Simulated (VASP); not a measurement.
# Cu (I4/mmm) in VASP: a series of runs, part 2 of 2

VASP 6.6.1. Earlier steps stand in the parts before.

## (3) Single point, r2SCAN (strain +0.025 along x and y, -0.025 along z)

File POSCAR:

```
Cu
1.0
   -1.4788631530      1.4788631530      1.3416794138
    1.4788631530     -1.4788631530      1.3416794138
    1.4788631530      1.4788631530     -1.3416794138
Cu
1
Direct
    0.0000000000      0.0000000000      0.0000000000
```

File INCAR.step1:

```
SYSTEM = Cu
PREC = Accurate
ENCUT = 520
ISMEAR = 0
SIGMA = 0.15
LREAL = .False.
LASPH = .True.
NELM = 60
NBANDS = 12
GGA = PE
ALGO = Normal
EDIFF = 1E-4
LWAVE = .True.
LCHARG = .False.
```

File INCAR.step2:

```
SYSTEM = Cu
PREC = Accurate
ENCUT = 520
EDIFF = 1E-6
ISMEAR = 0
SIGMA = 0.15
LREAL = .False.
LASPH = .True.
NELM = 60
ALGO = Normal
ISIF = 2
LWAVE = .False.
LCHARG = .True.
METAGGA = R2SCAN
LMIXTAU = .True.
LELF = .True.
LVHAR = .True.
NBANDS = 12
ISTART = 1
```

File KPOINTS:

```
Automatic mesh
0
Gamma
  24 24 24
  0 0 0
```

Potentials or basis: VASP PAW PBE potentials, release 64 (Cu).

Command:

```bash
$ cat potpaw_PBE.64/Cu/POTCAR > POTCAR
$ cp INCAR.step1 INCAR
$ mpirun -np 1 vasp_std > vasp.out
$ cp INCAR.step2 INCAR
$ mpirun -np 1 vasp_std > vasp.out
```

OUTCAR:

```text
SYSTEM = Cu
   PREC = Accurate
   ENCUT = 520
   EDIFF = 1E-6
   ISMEAR = 0
   LREAL = .False.
   LASPH = .True.
   NELM = 60
   ISIF = 2
   METAGGA = R2SCAN
   ISTART = 1

 ion  position               nearest neighbor table
   1  0.000  0.000  0.000-

  LATTYP: Found a body centered tetragonal cell.
 ALAT       =     2.9577263060
 C/A-ratio  =     0.9072370294

  Lattice vectors:

 A1 = (  -1.4788631530,   1.4788631530,   1.3416794138)
 A2 = (   1.4788631530,  -1.4788631530,   1.3416794138)
 A3 = (   1.4788631530,   1.4788631530,  -1.3416794138)

Analysis of symmetry for initial positions (statically):
=====================================================================
 Subroutine PRICEL returns:
 Original cell was already a primitive cell.

 Routine SETGRP: Setting up the symmetry group for a
 body centered tetragonal supercell.

 Subroutine GETGRP returns: Found 16 space group operations
 (whereof 16 operations were pure point group operations)
 out of a pool of 16 trial point group operations.

The static configuration has the point symmetry D_4h.

Analysis of symmetry for dynamics (positions and initial velocities):
=====================================================================
 Subroutine PRICEL returns:
 Original cell was already a primitive cell.

 Routine SETGRP: Setting up the symmetry group for a
 body centered tetragonal supercell.

 Subroutine GETGRP returns: Found 16 space group operations
 (whereof 16 operations were pure point group operations)
 out of a pool of 16 trial point group operations.

The dynamic configuration has the point symmetry D_4h.

 Subroutine INISYM returns: Found 16 space group operations
 (whereof 16 operations are pure point group operations),
 and found     1 'primitive' translations

----------------------------------------------------------------------------------------

                                     Primitive cell

  volume of cell :      11.7372

  direct lattice vectors                    reciprocal lattice vectors
    -1.478863153  1.478863153  1.341679414     0.000000000  0.338097544  0.372667267
     1.478863153 -1.478863153  1.341679414     0.338097544  0.000000000  0.372667267
     1.478863153  1.478863153 -1.341679414     0.338097544  0.338097544  0.000000000

  length of vectors
     2.484788945  2.484788945  2.484788945     0.503180724  0.503180724  0.478142132

  position of ions in fractional coordinates (direct lattice)
     0.000000000  0.000000000  0.000000000

  ion indices of the primitive-cell ions
   primitive index   ion index
                 1           1

----------------------------------------------------------------------------------------

 KPOINTS: Automatic mesh

Automatic generation of k-mesh.
 Grid dimensions read from file:
 generate k-points for:   24   24   24

 Generating k-lattice:

  Cartesian coordinates                     Fractional coordinates (reciprocal lattice)
     0.000000000  0.014087398  0.015527803     0.041666667  0.000000000  0.000000000
     0.014087398  0.000000000  0.015527803     0.000000000  0.041666667  0.000000000
     0.014087398  0.014087398  0.000000000     0.000000000  0.000000000  0.041666667

  Length of vectors
     0.020965863  0.020965863  0.019922589

  Shift w.r.t. Gamma in fractional coordinates (k-lattice)
     0.000000000  0.000000000  0.000000000

 Subroutine IBZKPT returns following result:
 ===========================================

 Found   1063 irreducible k-points:

 Following reciprocal coordinates:
            Coordinates               Weight
  0.000000  0.000000  0.000000      1.000000
  0.041667  0.000000  0.000000      8.000000
  0.083333 -0.000000  0.000000      8.000000
  0.125000  0.000000 -0.000000      8.000000
  0.166667 -0.000000  0.000000      8.000000
  0.208333  0.000000  0.000000      8.000000
[... 16 lines left out ...]
  0.416667  0.041667 -0.000000     16.000000
  0.458333  0.041667  0.000000     16.000000
 [... further k-points ...]
   k-points           NKPTS =   1063   k-points in BZ     NKDIM =   1063   number of bands    NBANDS=     12
   number of dos      NEDOS =    301   number of ions     NIONS =      1
   total plane-waves  NPLWV =   5832
   dimension x,y,z NGX =    18 NGY =   18 NGZ =   18
   dimension x,y,z NGXF=    36 NGYF=   36 NGZF=   36
   ions per type =               1
   NGX,Y,Z   is equivalent  to a cutoff of  12.04, 12.04, 12.04 a.u.
   NGXF,Y,Z  is equivalent  to a cutoff of  24.09, 24.09, 24.09 a.u.
 SYSTEM =  Cu
   PREC   = accura    normal or accurate (medium, high low for compatibility)
   ISTART =      1    job   : 0-new  1-cont  2-samecut
   ICHARG =      0    charge: 1-file 2-atom 10-const
   ISPIN  =      1    spin polarized calculation?
   LNONCOLLINEAR =      F non collinear calculations
   LSORBIT =      F    spin-orbit coupling
   LASPH  =      T    aspherical Exc in radial PAW
   ENCUT  =  520.0 eV  38.22 Ry    6.18 a.u.   4.62  4.62  4.62*2*pi/ulx,y,z
   NELM   =     60;   NELMIN=  2; NELMDL=  0     # of ELM steps
   EDIFF  = 0.1E-05   stopping-criterion for ELM
   LREAL  =      F    real-space projection
   EDIFFG = 0.1E-04   stopping-criterion for IOM
   NSW    =      0    number of steps for IOM
   IBRION =     -1    ionic relax: 0-MD 1-quasi-New 2-CG
   NFREE  =      0    steps in history (QN), initial steepest desc. (CG)
   ISIF   =      2    stress and relaxation
   ISYM   =      2    0-nonsym 1-usesym 2-fastsym
   POTIM  = 0.5000    time-step for ionic-motion
   TEBEG  =    0.0;   TEEND  =   0.0 temperature during run
   PSTRESS=    0.0 pullay stress
   NELECT =      11.0000    total number of electrons
   NUPDOWN=      -1.0000    fix difference up-down
   EMIN   =  10.00;   EMAX   =-10.00  energy-range for DOS
   EFERMI =   0.00;   METHOD = LEGACY
   ISMEAR =     0;   SIGMA  =   0.15  broadening in eV -4-tet -1-fermi 0-gaus
   EFERMI_NEDOS =   21; number of points for ismear=-14 and -15
   IALGO  =     38    algorithm
   IMIX   =      4    mixing-type and parameters
     AMIX     =   0.40;   BMIX     =  1.00
     AMIX_MAG =   1.60;   BMIX_MAG =  1.00
  volume/ion in A,a.u.               =      11.74        79.21
  Fermi-wavevector in a.u.,A,eV,Ry     =   1.602080  3.027492 34.921526  2.566660
  Thomas-Fermi vector in A             =   2.698957
   LORBIT       =      0    0 simple, 1 ext, 2 COOP (PROOUT), +10 PAW based schemes
   METAGGA = R2SCAN    functional components
   LHFCALC =     F    Hartree Fock is set to
   AEXX    =    0.0000 exact exchange contribution
   IVDW    =     0    specifies the selected vdW correction
   LEPSILON=     F    determine dielectric tensor
   LRPA    =     F    only Hartree local field effects (RPA)
 non-spin polarized calculation
 Gauss-broadening in eV      SIGMA  =   0.15
  energy-cutoff  :      520.00
  volume of cell :       11.74
 maximum number of plane-waves:       329
   NGX =  9   NGY =  9   NGZ =  9

 number of electron      11.0000018 magnetization

 Free energy of the ion-electron system (eV)
  ---------------------------------------------------
  ext. energy  EPLUGINS =         0.00000000
  ---------------------------------------------------
  free energy    TOTEN  =       -10.78938397 eV

  energy without entropy =      -10.78503979  energy(sigma->0) =      -10.78721188

 E-fermi :   7.4791     XC(G=0): -13.7876

 val. band max:        7.4791025932   @ k =  -0.2500  -0.2500   0.0417
 cond. band min:       7.4816191347   @ k =   0.5000   0.1667   0.0833
 fundamental gap:      0.0025165414
 Fermi energy:         7.4791122747

 k-point     1 :       0.0000    0.0000    0.0000
  band No.  band energies     occupation
      1      -2.2383      2.00000
      2       4.0007      2.00000
      3       4.4004      2.00000
      4       4.4006      2.00000
      5       5.0027      2.00000
      6       5.4234      2.00000
      7      32.3080      0.00000
      8      32.3080      0.00000
      9      35.3549      0.00000
     10      36.3314      0.00000
     11      36.6696      0.00000
     12      37.3412      0.00000
[... 331 lines left out ...]
 k-point    24 :       0.4583    0.0417    0.0000
  band No.  band energies     occupation
      1       2.2991      2.00000
      2       3.3687      2.00000
      3       5.1752      2.00000
      4       5.5399      2.00000
      5       5.8927      2.00000
      6       7.2863      1.93094
      7      12.6545      0.00000
      8      24.3703      0.00000
      9      25.0749      0.00000
     10      29.4296      0.00000
     11      32.5141      0.00000
     12      41.4367      0.00000

 [... further k-points ...]
[... 5 lines left out ...]
  --------------------------------------------------------------------------------------
  -------------------------------------------------------------------------------------
  Total       -0.2195498     -0.2195498     -0.1397086      0.0000000      0.0000000      0.0000000
  in kB      -29.9694523    -29.9694523    -19.0708013      0.0000000      0.0000000      0.0000000
  external PRESSURE =     -26.3365686 kB  Pullay stress =       0.0000000 kB

 VOLUME and BASIS-vectors are now :
 -----------------------------------------------------------------------------
  energy-cutoff  :      520.00
  volume of cell :       11.74
      direct lattice vectors                 reciprocal lattice vectors
    -1.478863153  1.478863153  1.341679414     0.000000000  0.338097544  0.372667267
     1.478863153 -1.478863153  1.341679414     0.338097544  0.000000000  0.372667267
     1.478863153  1.478863153 -1.341679414     0.338097544  0.338097544  0.000000000

 POSITION                                       TOTAL-FORCE (eV/Angst)
 -----------------------------------------------------------------------------------
      0.00000      0.00000      0.00000        -0.000000      0.000000      0.000000
 -----------------------------------------------------------------------------------
    total drift:                                0.000000     -0.000000      0.000000

  FREE ENERGIE OF THE ION-ELECTRON SYSTEM (eV)
  ---------------------------------------------------
  free  energy   TOTEN  =       -10.7893839743 eV

  energy  without entropy=      -10.7850397942  energy(sigma->0) =      -10.78721188
```

OSZICAR.step1:

```text
N       E                     dE             d eps       ncg     rms          rms(c)
DAV:   1     0.426471094868E+02    0.42647E+02   -0.53928E+03 28388   0.154E+03
DAV:   2    -0.327167405440E+01   -0.45919E+02   -0.42437E+02 26428   0.205E+02
DAV:   3    -0.458335087870E+01   -0.13117E+01   -0.13057E+01 29392   0.397E+01
DAV:   4    -0.459129990111E+01   -0.79490E-02   -0.79480E-02 28880   0.275E+00
DAV:   5    -0.459137683491E+01   -0.76934E-04   -0.76933E-04 29616   0.275E-01    0.762E+00
DAV:   6    -0.405535833284E+01    0.53602E+00   -0.13868E+01 29744   0.711E+01    0.384E+00
DAV:   7    -0.370244827511E+01    0.35291E+00   -0.22019E+00 29940   0.283E+01    0.628E-01
DAV:   8    -0.369007056640E+01    0.12378E-01   -0.50577E-03 32608   0.740E-01    0.245E-01
DAV:   9    -0.368900868815E+01    0.10619E-02   -0.64292E-03 30672   0.139E+00    0.312E-02
DAV:  10    -0.368900957750E+01   -0.88935E-06   -0.35175E-05 16856   0.111E-01
   1 F= -.36890096E+01 E0= -.36867814E+01  d E =-.445631E-02
```

It took 9.3 min on 1 thread of Intel Xeon 8259CL, shared host; peak memory 0.22 GiB.

What came out:

| Item | Value |
| --- | --- |
| Free energy | -10.7894 eV |
| Pressure | -2.6 GPa |
| Band gap on the k mesh | zero (an odd number of electrons rules out a gap without spin polarisation) |

Caveat: the cell differs from its parent crystal (strain +0.025 along x and y, -0.025 along z); the PAW data sets were made with another functional, which shifts forces and pressure a little.

## (4) Single point, r2SCAN (strain +0.050 along x and y, -0.050 along z)

File POSCAR:

```
Cu
1.0
   -1.5149329860      1.5149329860      1.3072773775
    1.5149329860     -1.5149329860      1.3072773775
    1.5149329860      1.5149329860     -1.3072773775
Cu
1
Direct
    0.0000000000      0.0000000000      0.0000000000
```

File INCAR.step1:

```
SYSTEM = Cu
  ALGO = Normal
  EDIFF = 1E-4
  ENCUT = 520
  GGA = PE
  ISMEAR = 0
  LASPH = .TRUE.
  LCHARG = .FALSE.
  LREAL = .FALSE.
  LWAVE = .TRUE.
  NBANDS = 12
  NELM = 60
  PREC = Accurate
  SIGMA = 0.15
```

File INCAR.step2:

```
SYSTEM = Cu
  ALGO = Normal
  EDIFF = 1E-6
  ENCUT = 520
  ISIF = 2
  ISMEAR = 0
  ISTART = 1
  LASPH = .TRUE.
  LCHARG = .FALSE.
  LMIXTAU = .TRUE.
  LREAL = .FALSE.
  LWAVE = .FALSE.
  METAGGA = R2SCAN
  NBANDS = 12
  NELM = 60
  PREC = Accurate
  SIGMA = 0.15
```

File KPOINTS:

```
k-points
0
G
  24 24 24
  0 0 0
```

Potentials or basis: VASP PAW PBE potentials, release 64 (Cu).

Command:

```bash
$ cat potpaw_PBE.64/Cu/POTCAR > POTCAR
$ cp INCAR.step1 INCAR
$ mpirun -np 1 vasp_std > vasp.out
$ cp INCAR.step2 INCAR
$ mpirun -np 1 vasp_std > vasp.out
```

OUTCAR:

```text
SYSTEM = Cu
   EDIFF = 1E-6
   ENCUT = 520
   ISIF = 2
   ISMEAR = 0
   ISTART = 1
   LASPH = .TRUE.
   LREAL = .FALSE.
   METAGGA = R2SCAN
   NELM = 60
   PREC = Accurate

 ion  position               nearest neighbor table
   1  0.000  0.000  0.000-

  LATTYP: Found a body centered tetragonal cell.
 ALAT       =     3.0298659720
 C/A-ratio  =     0.8629275285

  Lattice vectors:

 A1 = (  -1.5149329860,   1.5149329860,   1.3072773775)
 A2 = (   1.5149329860,  -1.5149329860,   1.3072773775)
 A3 = (   1.5149329860,   1.5149329860,  -1.3072773775)

Analysis of symmetry for initial positions (statically):
=====================================================================
 Subroutine PRICEL returns:
 Original cell was already a primitive cell.

 Routine SETGRP: Setting up the symmetry group for a
 body centered tetragonal supercell.

 Subroutine GETGRP returns: Found 16 space group operations
 (whereof 16 operations were pure point group operations)
 out of a pool of 16 trial point group operations.

The static configuration has the point symmetry D_4h.

Analysis of symmetry for dynamics (positions and initial velocities):
=====================================================================
 Subroutine PRICEL returns:
 Original cell was already a primitive cell.

 Routine SETGRP: Setting up the symmetry group for a
 body centered tetragonal supercell.

 Subroutine GETGRP returns: Found 16 space group operations
 (whereof 16 operations were pure point group operations)
 out of a pool of 16 trial point group operations.

The dynamic configuration has the point symmetry D_4h.

 Subroutine INISYM returns: Found 16 space group operations
 (whereof 16 operations are pure point group operations),
 and found     1 'primitive' translations

----------------------------------------------------------------------------------------

                                     Primitive cell

[... 109 lines left out ...]
  volume/ion in A,a.u.               =      12.00        80.99
  Fermi-wavevector in a.u.,A,eV,Ry     =   1.590258  3.005151 34.408043  2.528920
  Thomas-Fermi vector in A             =   2.688981
   LORBIT       =      0    0 simple, 1 ext, 2 COOP (PROOUT), +10 PAW based schemes
   METAGGA = R2SCAN    functional components
   LHFCALC =     F    Hartree Fock is set to
   AEXX    =    0.0000 exact exchange contribution
   IVDW    =     0    specifies the selected vdW correction
   LEPSILON=     F    determine dielectric tensor
   LRPA    =     F    only Hartree local field effects (RPA)
 non-spin polarized calculation
 Gauss-broadening in eV      SIGMA  =   0.15
  energy-cutoff  :      520.00
  volume of cell :       12.00
 maximum number of plane-waves:       345
   NGX =  9   NGY =  9   NGZ =  9

 number of electron      11.0000000 magnetization

 Free energy of the ion-electron system (eV)
  ---------------------------------------------------
  ext. energy  EPLUGINS =         0.00000000
  ---------------------------------------------------
  free energy    TOTEN  =       -10.77899824 eV

  energy without entropy =      -10.77485639  energy(sigma->0) =      -10.77692732

 E-fermi :   7.2188     XC(G=0): -13.6332

 val. band max:        7.2112618744   @ k =   0.5000   0.0833   0.0417
 cond. band min:       7.2271070348   @ k =  -0.3750   0.5000   0.0417
 fundamental gap:      0.0158451603
 Fermi energy:         7.2187934133

 k-point     1 :       0.0000    0.0000    0.0000
  band No.  band energies     occupation
      1      -2.3325      2.00000
      2       3.6995      2.00000
      3       4.2998      2.00000
      4       4.3000      2.00000
      5       4.6049      2.00000
      6       5.2454      2.00000
      7      30.8704      0.00000
      8      30.8704      0.00000
      9      34.5855      0.00000
     10      35.4605      0.00000
     11      35.9192      0.00000
     12      37.0033      0.00000
[... 331 lines left out ...]
 k-point    24 :       0.4583    0.0417    0.0000
  band No.  band energies     occupation
      1       2.1767      2.00000
      2       3.1401      2.00000
      3       4.9155      2.00000
      4       5.4104      2.00000
      5       5.6406      2.00000
      6       7.2313      0.90587
      7      12.5150      0.00000
      8      23.5727      0.00000
      9      24.2135      0.00000
     10      28.5455      0.00000
     11      31.5026      0.00000
     12      39.9868      0.00000

 [... further k-points ...]
[... 5 lines left out ...]
  --------------------------------------------------------------------------------------
  -------------------------------------------------------------------------------------
  Total       -0.4563739     -0.4563739     -0.2343558      0.0000000      0.0000000      0.0000000
  in kB      -60.9279800    -60.9279800    -31.2875666      0.0000000      0.0000000      0.0000000
  external PRESSURE =     -51.0478422 kB  Pullay stress =       0.0000000 kB

 VOLUME and BASIS-vectors are now :
 -----------------------------------------------------------------------------
  energy-cutoff  :      520.00
  volume of cell :       12.00
      direct lattice vectors                 reciprocal lattice vectors
    -1.514932986  1.514932986  1.307277377     0.000000000  0.330047603  0.382474300
     1.514932986 -1.514932986  1.307277377     0.330047603  0.000000000  0.382474300
     1.514932986  1.514932986 -1.307277377     0.330047603  0.330047603  0.000000000

 POSITION                                       TOTAL-FORCE (eV/Angst)
 -----------------------------------------------------------------------------------
      0.00000      0.00000      0.00000         0.000000      0.000000      0.000000
 -----------------------------------------------------------------------------------
    total drift:                                0.000000     -0.000000      0.000000

  FREE ENERGIE OF THE ION-ELECTRON SYSTEM (eV)
  ---------------------------------------------------
  free  energy   TOTEN  =       -10.7789982447 eV

  energy  without entropy=      -10.7748563905  energy(sigma->0) =      -10.77692732
```

It took 12 min on 1 thread of Intel Xeon 8259CL, shared host; peak memory 0.23 GiB.

What came out:

```
Free energy            : -10.7790 eV
Pressure               : -5.1 GPa
Band gap on the k mesh : zero (an odd number of electrons rules out a gap without spin polarisation)
```

Caveat: the cell differs from its parent crystal (strain +0.050 along x and y, -0.050 along z); the cell stands under tension; the PAW data sets were made with another functional, which shifts forces and pressure a little.

## (5) The runs side by side

```tsv
cell	gap on the mesh (eV)	pressure (GPa)
a = 2.466 Å, angles 106.3, 106.3, 116.0°, 1 atom	none	1.6
a = 2.485 Å, angles 107.0, 107.0, 114.6°, 1 atom	none	-2.6
a = 2.510 Å, angles 105.7, 105.7, 117.2°, 1 atom	none	-5.1
```

Alike in all rows: task single point; level r2SCAN; potentials or basis VASP PAW PBE potentials, release 64 (Cu); no spin polarisation; k mesh 24 × 24 × 24; cutoff (eV) 520; smearing gaussian 0.15 eV.

Caveats: the PAW data sets were made with another functional, which shifts forces and pressure a little; the cell stands under tension (at least some runs).

Absolute energies hang on the potentials; compare differences alone.
